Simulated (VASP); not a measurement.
# Au: relaxation of cell and atoms with B3LYP

Au:

```
Au
1.0
     2.90000    0.00000    0.00000
    -1.45000    2.51147    0.00000
     0.00000    0.00000    4.88000
Au
2
Direct
  0.66667 0.33333 0.25000
  0.33333 0.66667 0.75000
```

This isn't the form of Au at room conditions, which is fcc.

| Quantity | Value |
| --- | --- |
| Program | VASP 6.6.1 |
| Task | relaxation of cell and atoms |
| Functional | B3LYP |
| Potentials or basis | VASP PAW PBE potentials, release 64 (Au) |
| Cutoff | 600 eV |
| k mesh | 6 × 6 × 3 |
| Occupations | fermi-dirac, width 0.05 eV |
| Spin | no spin polarisation |
| Dipole correction | no |
| Grid for exact exchange (PRECFOCK) | Normal |
| Further INCAR settings | ALGO = Normal; EDIFF = 1e-07; IBRION = 2; EDIFFG = -0.01; NSW = 60; ISIF = 3 |
| Share of exact exchange | 0.2 |

```
Relaxed volume                        : 19.35 Å³/atom
Relaxed cell                          : a = 2.906 Å, b = 2.906 Å, c = 5.293 Å, α = 90.00°, β = 90.00°, γ = 120.00°
Space group after relaxing (to 0.1 Å) : P6_3/mmc (No. 194)
Energy gained by relaxing             : 67.9 meV/atom
Ionic steps                           : 7
Pressure after relaxing               : 0.0 GPa
Band gap on the k mesh                : zero (bands 11 and 12 overlap by 7.50 eV)
```

The path:
```
step  energy change (eV)  largest force (eV/Å)  pressure (GPa)  volume (Å³)
   1              0.0000                0.0000           10.58        35.54
   2             -0.0383                0.0000           -7.29        41.90
   3             -0.1087                0.0000           -1.07        38.77
   4             -0.1317                0.0000           -0.19        38.60
   5             -0.1355                0.0000            0.58        38.49
   6             -0.1357                0.0000           -0.38        38.86
   7             -0.1359                0.0000            0.00        38.71
```

Final structure:
```xyz
2
Lattice="2.9059 0.0000 0.0000 -1.4529 2.5165 0.0000 0.0000 0.0000 5.2932" Properties=species:S:1:pos:R:3 pbc="T T T"
Au    1.4529    0.8389    1.3233
Au    0.0000    1.6777    3.9699
```

Levels at points of the mesh, in eV from the Fermi level:
```
           k point  band 7  band 8  band 9  band 10  band 11  band 12  band 13  band 14  band 15
(0.00, 0.00, 0.00)   -5.32   -4.27   -4.27    -3.39    -3.39    -1.28     1.49    14.92    16.21
(0.50, 0.00, 0.00)   -4.13   -3.40   -2.81    -2.72     0.73     1.98     5.67     7.02     7.29
```

Run time: 2.2 h on 1 thread of Intel(R) Xeon(R) 6975P-C (Granite Rapids), on a shared host, peak memory 0.19 GiB.

Caveat: the k points lie up to 0.42 Å⁻¹ apart in the final cell, too coarse for converged energies and pressures of a metal; the PAW data sets were made with another functional, which shifts forces and pressure a little; spin-orbit coupling is left out, which moves the levels of the heavy elements. Zero-point motion and thermal expansion aren't in these numbers.
